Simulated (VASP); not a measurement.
# Gd (Fd-3m) in VASP: notebook

The runs below take Gd through single point, with PBE.

Everything below comes from runs of VASP 6.6.1. Logs are shortened: lines on timing, memory, paths and dates and some standing lists are left out, and cuts for length are marked.

**1. The cell of the first run**

Symmetry: Fd-3m, No. 227, cubic system. Conventional cell: a = 6.848 Å, b = 6.848 Å, c = 6.848 Å, α = 90.00°, β = 90.00°, γ = 90.00°. Within 3.9 Å of Gd (site symmetry -43m) lie 4 Gd at 2.97 Å.

This isn't the form of Gd at room conditions, which is hcp.

**2. Single point, PBE, collinear spin, ferromagnetic start (40.15 Å³/atom)**

INCAR

```
SYSTEM = Gd
PREC     = Accurate       ! precision mode
ENCUT    = 520            ! plane-wave cutoff, eV
EDIFF    = 1E-6           ! SCF threshold, eV
ISMEAR   = -1             ! smearing method
SIGMA    = 0.03           ! smearing width, eV
LREAL    = .False.        ! projectors in reciprocal space
LASPH    = .True.         ! aspherical terms in the spheres
NELM     = 150            ! most SCF steps
ALGO     = Normal         ! electronic algorithm
ISIF     = 2              ! what is computed and relaxed
LWAVE    = .False.        ! write WAVECAR
LCHARG   = .False.        ! write CHGCAR
ISPIN    = 2              ! spin polarisation
MAGMOM   = 7 7            ! initial moments
LORBIT   = 11             ! projections on sites
LMAXMIX  = 6              ! l up to which the mixer works
GGA      = PE             ! functional
NBANDS   = 29             ! bands
```

KPOINTS

```
regular mesh
0
Gamma
  9 9 9
  0 0 0
```

POSCAR

```
Gd
1.0
    0.0000000000      3.4241136704      3.4241136704
    3.4241136704      0.0000000000      3.4241136704
    3.4241136704      3.4241136704      0.0000000000
Gd
2
Direct
    0.0000000000      0.0000000000      0.0000000000
    0.2500000000      0.2500000000      0.2500000000
```

Potentials or basis: VASP PAW PBE potentials, release 64 (Gd).

Command:

```
$ cat potpaw_PBE.64/Gd/POTCAR > POTCAR
$ mpirun -np 1 vasp_std > vasp.out
```

OUTCAR:

```text
SYSTEM = Gd
   PREC = Accurate
   ENCUT = 520
   EDIFF = 1E-6
   ISMEAR = -1
   LREAL = .False.
   LASPH = .True.
   NELM = 150
   ISIF = 2
   ISPIN = 2
   LORBIT = 11
   GGA = PE

 ion  position               nearest neighbor table
   1  0.000  0.000  0.000-   2 2.97   2 2.97   2 2.97   2 2.97
   2  0.250  0.250  0.250-   1 2.97   1 2.97   1 2.97   1 2.97

  LATTYP: Found a face centered cubic cell.
 ALAT       =     6.8482273408

  Lattice vectors:

 A1 = (   0.0000000000,   3.4241136704,   3.4241136704)
 A2 = (   3.4241136704,   0.0000000000,   3.4241136704)
 A3 = (   3.4241136704,   3.4241136704,   0.0000000000)

Analysis of symmetry for initial positions (statically):
=====================================================================
 Subroutine PRICEL returns:
 Original cell was already a primitive cell.

 Routine SETGRP: Setting up the symmetry group for a
 face centered cubic supercell.

 Subroutine GETGRP returns: Found 48 space group operations
 (whereof 24 operations were pure point group operations)
 out of a pool of 48 trial point group operations.

The static configuration has the point symmetry T_d .
 The point group associated with its full space group is O_h .

Analysis of symmetry for dynamics (positions and initial velocities):
=====================================================================
 Subroutine PRICEL returns:
 Original cell was already a primitive cell.

 Routine SETGRP: Setting up the symmetry group for a
 face centered cubic supercell.

 Subroutine GETGRP returns: Found 48 space group operations
 (whereof 24 operations were pure point group operations)
 out of a pool of 48 trial point group operations.

The dynamic configuration has the point symmetry T_d .
 The point group associated with its full space group is O_h .

Analysis of structural, dynamic, and magnetic symmetry:
=====================================================================
 Subroutine PRICEL returns:
 Original cell was already a primitive cell.

 Routine SETGRP: Setting up the symmetry group for a
 face centered cubic supercell.

 Subroutine GETGRP returns: Found 48 space group operations
 (whereof 24 operations were pure point group operations)
 out of a pool of 48 trial point group operations.

The overall configuration has the point symmetry T_d .
 The point group associated with its full space group is O_h .

 Subroutine INISYM returns: Found 48 space group operations
 (whereof 24 operations are pure point group operations),
 and found     1 'primitive' translations

----------------------------------------------------------------------------------------

                                     Primitive cell

  volume of cell :      80.2924

  direct lattice vectors                    reciprocal lattice vectors
     0.000000000  3.424113670  3.424113670    -0.146023190  0.146023190  0.146023190
     3.424113670  0.000000000  3.424113670     0.146023190 -0.146023190  0.146023190
     3.424113670  3.424113670  0.000000000     0.146023190  0.146023190 -0.146023190

  length of vectors
     4.842427992  4.842427992  4.842427992     0.252919584  0.252919584  0.252919584

  position of ions in fractional coordinates (direct lattice)
     0.000000000  0.000000000  0.000000000
     0.250000000  0.250000000  0.250000000

  ion indices of the primitive-cell ions
   primitive index   ion index
                 1           1
                 2           2

----------------------------------------------------------------------------------------

 KPOINTS: regular mesh

Automatic generation of k-mesh.
 Grid dimensions read from file:
 generate k-points for:    9    9    9

 Generating k-lattice:

  Cartesian coordinates                     Fractional coordinates (reciprocal lattice)
    -0.016224799  0.016224799  0.016224799     0.111111111  0.000000000  0.000000000
     0.016224799 -0.016224799  0.016224799     0.000000000  0.111111111  0.000000000
     0.016224799  0.016224799 -0.016224799     0.000000000  0.000000000  0.111111111

  Length of vectors
     0.028102176  0.028102176  0.028102176

  Shift w.r.t. Gamma in fractional coordinates (k-lattice)
     0.000000000  0.000000000  0.000000000

 Subroutine IBZKPT returns following result:
 ===========================================

 Found     35 irreducible k-points:

 Following reciprocal coordinates:
            Coordinates               Weight
  0.000000  0.000000  0.000000      1.000000
  0.111111  0.000000  0.000000      8.000000
  0.222222  0.000000  0.000000      8.000000
  0.333333  0.000000  0.000000      8.000000
  0.444444  0.000000  0.000000      8.000000
  0.111111  0.111111  0.000000      6.000000
[... 16 lines left out ...]
 -0.333333  0.333333  0.000000     12.000000
  0.444444  0.444444  0.000000      6.000000
 [... further k-points ...]
   k-points           NKPTS =     35   k-points in BZ     NKDIM =     35   number of bands    NBANDS=     29
   number of dos      NEDOS =    301   number of ions     NIONS =      2
   total plane-waves  NPLWV =  46656
   dimension x,y,z NGX =    36 NGY =   36 NGZ =   36
   dimension x,y,z NGXF=    72 NGYF=   72 NGZF=   72
   ions per type =               2
   NGX,Y,Z   is equivalent  to a cutoff of  12.36, 12.36, 12.36 a.u.
   NGXF,Y,Z  is equivalent  to a cutoff of  24.72, 24.72, 24.72 a.u.
 SYSTEM =  Gd
   PREC   = accura    normal or accurate (medium, high low for compatibility)
   ISTART =      0    job   : 0-new  1-cont  2-samecut
   ICHARG =      2    charge: 1-file 2-atom 10-const
   ISPIN  =      2    spin polarized calculation?
   LNONCOLLINEAR =      F non collinear calculations
   LSORBIT =      F    spin-orbit coupling
   LASPH  =      T    aspherical Exc in radial PAW
   ENCUT  =  520.0 eV  38.22 Ry    6.18 a.u.   9.00  9.00  9.00*2*pi/ulx,y,z
   NELM   =    150;   NELMIN=  2; NELMDL= -5     # of ELM steps
   EDIFF  = 0.1E-05   stopping-criterion for ELM
   LREAL  =      F    real-space projection
   EDIFFG = 0.1E-04   stopping-criterion for IOM
   NSW    =      0    number of steps for IOM
   IBRION =     -1    ionic relax: 0-MD 1-quasi-New 2-CG
   NFREE  =      0    steps in history (QN), initial steepest desc. (CG)
   ISIF   =      2    stress and relaxation
   ISYM   =      2    0-nonsym 1-usesym 2-fastsym
   POTIM  = 0.5000    time-step for ionic-motion
   TEBEG  =    0.0;   TEEND  =   0.0 temperature during run
   PSTRESS=    0.0 pullay stress
   NELECT =      36.0000    total number of electrons
   NUPDOWN=      -1.0000    fix difference up-down
   EMIN   =  10.00;   EMAX   =-10.00  energy-range for DOS
   EFERMI =   0.00;   METHOD = LEGACY
   ISMEAR =    -1;   SIGMA  =   0.03  broadening in eV -4-tet -1-fermi 0-gaus
   EFERMI_NEDOS =   21; number of points for ismear=-14 and -15
   IALGO  =     38    algorithm
   IMIX   =      4    mixing-type and parameters
     AMIX     =   0.40;   BMIX     =  1.00
     AMIX_MAG =   1.60;   BMIX_MAG =  1.00
  volume/ion in A,a.u.               =      40.15       270.92
  Fermi-wavevector in a.u.,A,eV,Ry     =   1.252999  2.367825 21.361245  1.570007
  Thomas-Fermi vector in A             =   2.386873
   LORBIT       =     11    0 simple, 1 ext, 2 COOP (PROOUT), +10 PAW based schemes
   GGA     = PE    functional components
   LHFCALC =     F    Hartree Fock is set to
   AEXX    =    0.0000 exact exchange contribution
   IVDW    =     0    specifies the selected vdW correction
   LEPSILON=     F    determine dielectric tensor
   LRPA    =     F    only Hartree local field effects (RPA)
 spin polarized calculation
  energy-cutoff  :      520.00
  volume of cell :       80.29
 maximum number of plane-waves:      2185
   NGX = 17   NGY = 17   NGZ = 17

 number of electron      35.9999996 magnetization      15.2098102

 Free energy of the ion-electron system (eV)
  ---------------------------------------------------
  ext. energy  EPLUGINS =         0.00000000
  ---------------------------------------------------
  free energy    TOTEN  =       -19.96401648 eV

  energy without entropy =      -19.94464185  energy(sigma->0) =      -19.95432917

 E-fermi :   1.7042     XC(G=0):  -8.9325

 val. band max:        1.7018335629   @ k =  -0.4444   0.2222   0.0000
 cond. band min:       1.7054616847   @ k =  -0.3333   0.4444   0.2222
 fundamental gap:      0.0036281217
 Fermi energy:         1.7042263628

 spin component 1

 k-point     1 :       0.0000    0.0000    0.0000
  band No.  band energies     occupation
      1     -43.8856      1.00000
      2     -43.4782      1.00000
      3     -21.6833      1.00000
      4     -21.6833      1.00000
      5     -21.6833      1.00000
      6     -20.7441      1.00000
[... 21 lines left out ...]
     28       1.9843      0.00009
     29       3.8250      0.00000
[... 705 lines left out ...]
 k-point    24 :       0.4444    0.4444    0.0000
  band No.  band energies     occupation
      1     -43.7199      1.00000
      2     -43.6492      1.00000
      3     -21.8995      1.00000
      4     -21.8995      1.00000
      5     -21.3093      1.00000
      6     -21.1488      1.00000
[... 21 lines left out ...]
     28       2.2283      0.00000
     29       3.0925      0.00000

 [... further k-points ...]

 spin component 2

 k-point     1 :       0.0000    0.0000    0.0000
  band No.  band energies     occupation
      1     -40.6852      1.00000
      2     -40.2093      1.00000
      3     -19.3633      1.00000
      4     -19.3633      1.00000
      5     -19.3633      1.00000
      6     -18.3088      1.00000
[... 21 lines left out ...]
     28       3.2335      0.00000
     29       5.0154      0.00000
[... 705 lines left out ...]
 k-point    24 :       0.4444    0.4444    0.0000
  band No.  band energies     occupation
      1     -40.4923      1.00000
      2     -40.4097      1.00000
      3     -19.6111      1.00000
      4     -19.6111      1.00000
      5     -18.9454      1.00000
      6     -18.7663      1.00000
[... 21 lines left out ...]
     28       3.5451      0.00000
     29       4.6483      0.00000

 [... further k-points ...]

------------------------ aborting loop because EDIFF is reached ----------------------------------------

  FORCE on cell =-STRESS in cart. coord.  units (eV):
  Direction    XX          YY          ZZ          XY          YZ          ZX
  --------------------------------------------------------------------------------------
  -------------------------------------------------------------------------------------
  Total        0.2274957      0.2274957      0.2274957     -0.0000000      0.0000000     -0.0000000
  in kB        4.5395120      4.5395120      4.5395120     -0.0000000      0.0000000     -0.0000000
  external PRESSURE =       4.5395120 kB  Pullay stress =       0.0000000 kB

 VOLUME and BASIS-vectors are now :
 -----------------------------------------------------------------------------
  energy-cutoff  :      520.00
  volume of cell :       80.29
      direct lattice vectors                 reciprocal lattice vectors
     0.000000000  3.424113670  3.424113670    -0.146023190  0.146023190  0.146023190
     3.424113670  0.000000000  3.424113670     0.146023190 -0.146023190  0.146023190
     3.424113670  3.424113670  0.000000000     0.146023190  0.146023190 -0.146023190

 POSITION                                       TOTAL-FORCE (eV/Angst)
 -----------------------------------------------------------------------------------
      0.00000      0.00000      0.00000         0.000000      0.000000      0.000000
      1.71206      1.71206      1.71206        -0.000000     -0.000000     -0.000000
 -----------------------------------------------------------------------------------
    total drift:                                0.000000      0.000000      0.000000

  FREE ENERGIE OF THE ION-ELECTRON SYSTEM (eV)
  ---------------------------------------------------
  free  energy   TOTEN  =       -19.9640164843 eV

  energy  without entropy=      -19.9446418522  energy(sigma->0) =      -19.95432917

 total charge

# of ion       s       p       d       f       tot
--------------------------------------------------
    1        2.074   5.514   0.721   7.066  15.375
    2        2.074   5.514   0.721   7.066  15.375
--------------------------------------------------
tot          4.149  11.027   1.441  14.132  30.749

 magnetization (x)

# of ion       s       p       d       f       tot
--------------------------------------------------
    1        0.030  -0.075   0.306   6.709   6.971
    2        0.030  -0.075   0.306   6.709   6.971
--------------------------------------------------
tot          0.061  -0.149   0.613  13.418  13.942
```

It took 3.4 min on 1 thread of Intel Xeon 6975P-C (Granite Rapids), shared host; peak memory 0.33 GiB.

What came out:

* Free energy: -19.9640 eV
* Pressure: 0.5 GPa
* Net moment: 15.21 μB per cell
* Site moments: Gd +6.97 μB
* Valence electrons inside the program's atomic spheres: Gd 15.38

Levels at points of the mesh, in eV from the Fermi level:
Spin up:
```
           k point  band 22  band 23  band 24  band 25  band 26  band 27  band 28  band 29
(0.00, 0.00, 0.00)    -4.52    -3.99    -0.67    -0.67     0.28     0.28     0.28     2.12
```
Spin down:
| k point | band 8 | band 9 | band 10 | band 11 | band 12 | band 13 |
| --- | --- | --- | --- | --- | --- | --- |
| (0.00, 0.00, 0.00) | -20.01 | -3.21 | 0.17 | 0.40 | 0.40 | 0.40 |

Caveat: spin-orbit coupling is left out, which moves the levels of the heavy elements; semilocal functionals describe open f shells poorly, which spoils levels, moments and volumes. The state reached can hang on the start; a lower one may exist.

[end of part 1 of 2]
